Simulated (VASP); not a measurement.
# ZnS (P1) in VASP: further runs, part 2 of 2

VASP 6.6.1. The steps go on from the part before.

**3. Single point, r2SCAN (atom 1 (Zn) moved by (-0.225, -0.225) A along x and z)**

Contents of POSCAR:

```
ZnS
1.0
    3.8067217473      0.0000000000      0.0000000000
   -1.9033608736      3.2967177383      0.0000000000
    0.0000000000      0.0000000000      6.2457351521
Zn S
2 2
Direct
    0.2742273584      0.6666666667     -0.0306365113
    0.6666666667      0.3333333333      0.5053880710
    0.3333333333      0.6666666667      0.3796119290
    0.6666666667      0.3333333333      0.8796119290
```

Contents of INCAR.step1:

```
SYSTEM = ZnS
  ALGO = Normal
  EDIFF = 1E-4
  ENCUT = 520
  GGA = PE
  ISMEAR = 0
  LASPH = .True.
  LCHARG = .False.
  LREAL = .False.
  LWAVE = .True.
  NBANDS = 26
  NELM = 60
  PREC = Accurate
  SIGMA = 0.05
```

Contents of INCAR.step2:

```
SYSTEM = ZnS
  ALGO = Normal
  EDIFF = 1E-6
  ENCUT = 520
  ISIF = 2
  ISMEAR = 0
  ISTART = 1
  LASPH = .True.
  LCHARG = .True.
  LELF = .True.
  LMIXTAU = .True.
  LREAL = .False.
  LVHAR = .True.
  LWAVE = .False.
  METAGGA = R2SCAN
  NBANDS = 26
  NELM = 60
  PREC = Accurate
  SIGMA = 0.05
```

Contents of KPOINTS:

```
k-points
0
Gamma
  6 6 4
  0 0 0
```

Potentials or basis: VASP PAW PBE potentials, release 64 (Zn, S).

Launch:

```console
$ cat potpaw_PBE.64/Zn/POTCAR potpaw_PBE.64/S/POTCAR > POTCAR
$ cp INCAR.step1 INCAR
$ mpirun -np 1 vasp_std > vasp.out
$ cp INCAR.step2 INCAR
$ mpirun -np 1 vasp_std > vasp.out
```

OUTCAR:

```text
SYSTEM = ZnS
   EDIFF = 1E-6
   ENCUT = 520
   ISIF = 2
   ISMEAR = 0
   ISTART = 1
   LASPH = .True.
   LREAL = .False.
   METAGGA = R2SCAN
   NELM = 60
   PREC = Accurate

 ion  position               nearest neighbor table
   1  0.274  0.667  0.969-   4 2.08   4 2.28   4 2.46   3 2.57
   2  0.667  0.333  0.505-   3 2.33   3 2.33   3 2.33   4 2.34
   3  0.333  0.667  0.380-   2 2.33   2 2.33   2 2.33   1 2.57
   4  0.667  0.333  0.880-   1 2.08   1 2.28   2 2.34   1 2.46

  LATTYP: Found a hexagonal cell.
 ALAT       =     3.8067217473
 C/A-ratio  =     1.6407122891

  Lattice vectors:

 A1 = (   3.8067217473,   0.0000000000,   0.0000000000)
 A2 = (  -1.9033608736,   3.2967177383,   0.0000000000)
 A3 = (   0.0000000000,   0.0000000000,   6.2457351521)

Analysis of symmetry for initial positions (statically):
=====================================================================
 Subroutine PRICEL returns:
 Original cell was already a primitive cell.

 Routine SETGRP: Setting up the symmetry group for a
 hexagonal supercell.

 Subroutine GETGRP returns: Found  1 space group operations
 (whereof  1 operations were pure point group operations)
 out of a pool of 24 trial point group operations.

The static configuration has the point symmetry C_1 .

Analysis of symmetry for dynamics (positions and initial velocities):
=====================================================================
 Subroutine PRICEL returns:
 Original cell was already a primitive cell.

 Routine SETGRP: Setting up the symmetry group for a
 hexagonal supercell.

 Subroutine GETGRP returns: Found  1 space group operations
 (whereof  1 operations were pure point group operations)
 out of a pool of 24 trial point group operations.

The dynamic configuration has the point symmetry C_1 .

 Subroutine INISYM returns: Found  1 space group operations
[... 111 lines left out ...]
   PSTRESS=    0.0 pullay stress
   NELECT =      36.0000    total number of electrons
   NUPDOWN=      -1.0000    fix difference up-down
   EMIN   =  10.00;   EMAX   =-10.00  energy-range for DOS
   EFERMI =   0.00;   METHOD = LEGACY
   ISMEAR =     0;   SIGMA  =   0.05  broadening in eV -4-tet -1-fermi 0-gaus
   EFERMI_NEDOS =   21; number of points for ismear=-14 and -15
   IALGO  =     38    algorithm
   IMIX   =      4    mixing-type and parameters
     AMIX     =   0.40;   BMIX     =  1.00
     AMIX_MAG =   1.60;   BMIX_MAG =  1.00
  volume/ion in A,a.u.               =      19.60       132.24
  Fermi-wavevector in a.u.,A,eV,Ry     =   1.263097  2.386908 21.706940  1.595415
  Thomas-Fermi vector in A             =   2.396472
   LORBIT       =      0    0 simple, 1 ext, 2 COOP (PROOUT), +10 PAW based schemes
   METAGGA = R2SCAN    functional components
   LHFCALC =     F    Hartree Fock is set to
   AEXX    =    0.0000 exact exchange contribution
   IVDW    =     0    specifies the selected vdW correction
   LEPSILON=     F    determine dielectric tensor
   LRPA    =     F    only Hartree local field effects (RPA)
 non-spin polarized calculation
 Gauss-broadening in eV      SIGMA  =   0.05
  energy-cutoff  :      520.00
  volume of cell :       78.38
 maximum number of plane-waves:      2130
   NGX = 15   NGY = 15   NGZ = 23

 number of electron      35.9999990 magnetization

 Free energy of the ion-electron system (eV)
  ---------------------------------------------------
  ext. energy  EPLUGINS =         0.00000000
  ---------------------------------------------------
  free energy    TOTEN  =       -37.33613409 eV

  energy without entropy =      -37.33613409  energy(sigma->0) =      -37.33613409

 E-fermi :   2.2341     XC(G=0): -10.3012

 val. band max:        2.0192001065   @ k =   0.0000   0.0000   0.0000
 cond. band min:       4.6447478181   @ k =   0.0000   0.0000   0.0000
 fundamental gap:      2.6255477116
 Fermi energy:         2.2340599667

 k-point     1 :       0.0000    0.0000    0.0000
  band No.  band energies     occupation
      1     -12.1322      2.00000
      2     -10.7504      2.00000
      3      -5.2503      2.00000
      4      -5.0457      2.00000
      5      -4.7564      2.00000
      6      -4.4997      2.00000
[... 685 lines left out ...]
     25      10.5712      0.00000
     26      10.8073      0.00000

 [... further k-points ...]
[... 5 lines left out ...]
  --------------------------------------------------------------------------------------
  -------------------------------------------------------------------------------------
  Total        2.2094983      1.4075346     -0.4443679      2.0206127      0.4189289      0.9563099
  in kB       45.1635210     28.7708833     -9.0831570     41.3025824      8.5631673     19.5475692
  external PRESSURE =      21.6170824 kB  Pullay stress =       0.0000000 kB

 VOLUME and BASIS-vectors are now :
 -----------------------------------------------------------------------------
  energy-cutoff  :      520.00
  volume of cell :       78.38
      direct lattice vectors                 reciprocal lattice vectors
     3.806721747  0.000000000  0.000000000     0.262693222  0.151666002  0.000000000
    -1.903360874  3.296717738  0.000000000     0.000000000  0.303332005  0.000000000
     0.000000000  0.000000000  6.245735152     0.000000000  0.000000000  0.160109255

 POSITION                                       TOTAL-FORCE (eV/Angst)
 -----------------------------------------------------------------------------------
     -0.22500      2.19781      6.05439         2.197813      0.751042      1.485855
      1.90336      1.09891      3.15652         0.016031     -0.003115     -0.422792
     -0.00000      2.19781      2.37096        -0.097734      0.011063     -0.432691
      1.90336      1.09891      5.49382        -2.116109     -0.758990     -0.630371
 -----------------------------------------------------------------------------------
    total drift:                                0.016893     -0.004675      0.023704

  FREE ENERGIE OF THE ION-ELECTRON SYSTEM (eV)
  ---------------------------------------------------
  free  energy   TOTEN  =       -37.3361340890 eV

  energy  without entropy=      -37.3361340890  energy(sigma->0) =      -37.33613409
```

Run time: 8.6 min. Hardware: 1 thread of Oxide Virtual Turin-like, shared host; peak memory 0.25 GiB.

Results:

| Property | Result |
| --- | --- |
| Free energy | -37.3361 eV |
| Pressure | 2.2 GPa |
| Largest force | 2.757 eV/Å |
| Band gap on the k mesh | 2.63 eV |

Forces on the atoms (eV/Å):
```
Zn   2.198  0.751  1.486
Zn   0.016 -0.003 -0.423
S   -0.098  0.011 -0.433
S   -2.116 -0.759 -0.630
```

Caveat: the cell differs from its parent crystal (atom 1 (Zn) moved by (-0.225, -0.225) A along x and z); the stress differs along the axes, from -1 to 5 GPa; the PAW data sets were made with another functional, which shifts forces and pressure a little.

**4. Single point, r2SCAN (atom 1 (Zn) moved by (-0.225, +0.225) A along x and z)**

Changes to POSCAR since step 3:

```diff
@@ -8,3 +8,3 @@
 Direct
-    0.2742273584      0.6666666667     -0.0306365113
+    0.2742273584      0.6666666667      0.0414126533
     0.6666666667      0.3333333333      0.5053880710
```

Contents of INCAR.step1:

```
SYSTEM = ZnS
ALGO = Normal
EDIFF = 1E-4
ENCUT = 520
GGA = PE
ISMEAR = 0
LASPH = .TRUE.
LCHARG = .FALSE.
LREAL = .FALSE.
LWAVE = .TRUE.
NBANDS = 26
NELM = 60
PREC = Accurate
SIGMA = 0.05
```

Contents of INCAR.step2:

```
SYSTEM = ZnS
ALGO = Normal
EDIFF = 1E-6
ENCUT = 520
ISIF = 2
ISMEAR = 0
ISTART = 1
LASPH = .TRUE.
LCHARG = .FALSE.
LMIXTAU = .TRUE.
LREAL = .FALSE.
LWAVE = .FALSE.
METAGGA = R2SCAN
NBANDS = 26
NELM = 60
PREC = Accurate
SIGMA = 0.05
```

Contents of KPOINTS:

```
k-points
0
G
  6 6 4
  0 0 0
```

Launch:

```console
$ cat potpaw_PBE.64/Zn/POTCAR potpaw_PBE.64/S/POTCAR > POTCAR
$ cp INCAR.step1 INCAR
$ mpirun -np 1 vasp_std > vasp.out
$ cp INCAR.step2 INCAR
$ mpirun -np 1 vasp_std > vasp.out
```

It took 6.8 min on 1 thread of Oxide Virtual Turin-like, shared host; peak memory 0.25 GiB.

The run converged. Its results:

| Quantity | Value |
| --- | --- |
| Free energy | -37.3870 eV |
| Pressure | 1.7 GPa |
| Largest force | 2.416 eV/Å |
| Band gap on the k mesh | 2.44 eV |

Forces in eV/Å, atoms in the order of the input:
```
Zn   0.655  0.269 -2.310
Zn   0.052 -0.004  0.475
S    0.088  0.022  1.595
S   -0.795 -0.288  0.240
```

Stress tensor (GPa, compression positive):
```
 0.10  0.89  1.81
 0.89 -0.77  0.58
 1.81  0.58  5.68
```

Levels at points of the mesh, in eV from the valence-band top:
```csv
k point,band 14,band 15,band 16,band 17,band 18,band 19,band 20,band 21,band 22,band 23
"(0.00, 0.00, 0.00)",-1.49,-1.26,-0.53,-0.17,0.00,2.44,3.59,6.37,6.60,6.98
"(0.50, 0.00, 0.00)",-4.28,-3.67,-2.63,-2.33,-0.82,3.76,4.80,5.13,6.77,7.68
"(0.00, 0.50, 0.00)",-4.26,-3.69,-2.64,-2.18,-0.81,3.66,4.66,4.97,6.82,7.71
"(0.50, 0.50, 0.00)",-4.23,-3.56,-2.71,-2.00,-0.87,3.65,4.49,4.96,6.74,7.75
"(0.00, 0.00, 0.50)",-3.06,-1.16,-1.13,-0.57,-0.17,3.53,4.37,6.55,6.70,6.92
"(0.50, 0.00, 0.50)",-4.95,-2.31,-2.27,-1.85,-1.30,3.39,3.81,5.21,6.09,8.56
"(0.00, 0.50, 0.50)",-4.83,-2.31,-2.29,-1.85,-1.24,3.40,3.73,5.25,5.77,8.70
"(0.50, 0.50, 0.50)",-4.63,-2.30,-2.16,-1.80,-1.39,3.36,3.68,5.29,5.65,8.67
```

Caveat: the cell differs from its parent crystal (atom 1 (Zn) moved by (-0.225, +0.225) A along x and z); the stress differs along the axes, from -1 to 6 GPa; the PAW data sets were made with another functional, which shifts forces and pressure a little.

**5. Overview**

| cell | gap on the mesh (eV) | pressure (GPa) | largest force (eV/Å) |
| --- | --- | --- | --- |
| as given, atomic positions A | 1.96 | 6.3 | 8.17 |
| as given, atomic positions B | 2.63 | 2.2 | 2.76 |
| as given, atomic positions C | 2.44 | 1.7 | 2.42 |

Alike in all rows: task single point; level r2SCAN; potentials or basis VASP PAW PBE potentials, release 64 (Zn, S); no spin polarisation; k mesh 6 × 6 × 4; cutoff (eV) 520; smearing gaussian 0.05 eV.

Caveats: the PAW data sets were made with another functional, which shifts forces and pressure a little; the stress differs along the axes, from -1 to 21 GPa (at least some runs); the stress differs along the axes, from -1 to 5 GPa (at least some runs); the stress differs along the axes, from -1 to 6 GPa (at least some runs).

Total energies depend on the potentials used, so only differences within one code and one set of settings carry meaning.
